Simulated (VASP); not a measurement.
Write the native input for VASP 6.6.1 that does the following.

| Item | Value |
| --- | --- |
| Task | relaxation of cell and atoms |
| Functional | PBE |
| Potentials or basis | VASP PAW PBE potentials, release 64 (Cd, In_d, S) |
| Cutoff | 600 eV |
| k mesh | 6 × 6 × 3 |
| Occupations | fermi-dirac, width 0.15 eV |
| Spin | no spin polarisation |
| Target pressure | -2 GPa |
| Dipole correction | no |
| Further INCAR settings | ALGO = Normal; EDIFF = 1e-06; IBRION = 2; EDIFFG = -0.01; NSW = 80; ISIF = 3 |

The structure of CdInS2 lies in POSCAR:

```
CdInS2
1.0
    3.8694960000      0.0000000000      0.0000000000
   -1.9347480000      3.3510820000      0.0000000000
    0.0000000000      0.0000000000      6.8105290000
Cd In S
1 1 2
Direct
    0.0000000000      0.0000000000      0.0000000000
    0.0000000000      0.0000000000      0.5000000000
    0.6666666667      0.3333333333      0.7550490000
    0.3333333333      0.6666666667      0.2449510000
```

The input as run:

INCAR

```
ALGO = Normal
EDIFF = 1E-6
EDIFFG = -0.01
ENCUT = 600
GGA = PE
IBRION = 2
ISIF = 3
ISMEAR = -1
LASPH = True
LCHARG = False
LREAL = False
LWAVE = False
NELM = 60
NSW = 80
PREC = Accurate
PSTRESS = -20.0
SIGMA = 0.15
```

KPOINTS

```
k-points
0
Gamma
  6 6 3
```

Potentials or basis: VASP PAW PBE potentials, release 64 (Cd, In_d, S).

Command:

```bash
$ cat potpaw_PBE.64/Cd/POTCAR potpaw_PBE.64/In_d/POTCAR potpaw_PBE.64/S/POTCAR > POTCAR
$ mpirun -np 1 vasp_std > vasp.out
```

Results of the run:

```yaml
Relaxed_volume: 23.03 Å³/atom
Relaxed_cell: a = 3.937 Å, b = 3.937 Å, c = 6.865 Å, α = 90.00°, β = 90.00°, γ = 120.00°
Space_group_after_relaxing_to_0.1_Å: P-3m1 (No. 164)
Energy_change_on_relaxing_the_run_minimises_the_enthalpy: +5.0 meV/atom
Ionic_steps: 7
Pressure_after_relaxing: -2.0 GPa
Largest_force_after_relaxing: 0.003 eV/Å
Band_gap_on_the_k_mesh: zero (an odd number of electrons rules out a gap without spin polarisation)
```

Caveat: the cell is relaxed towards a set pressure, so the run minimises the enthalpy, not the energy; spin-orbit coupling is left out, which moves the levels of the heavy elements; an odd number of electrons without spin polarisation forces a metal; a magnetic or distorted state may lie lower.

Run time: 98 s on 1 thread of AMD EPYC 9R45 96-Core Processor (Zen 5) (shared host), peak memory 0.23 GiB.
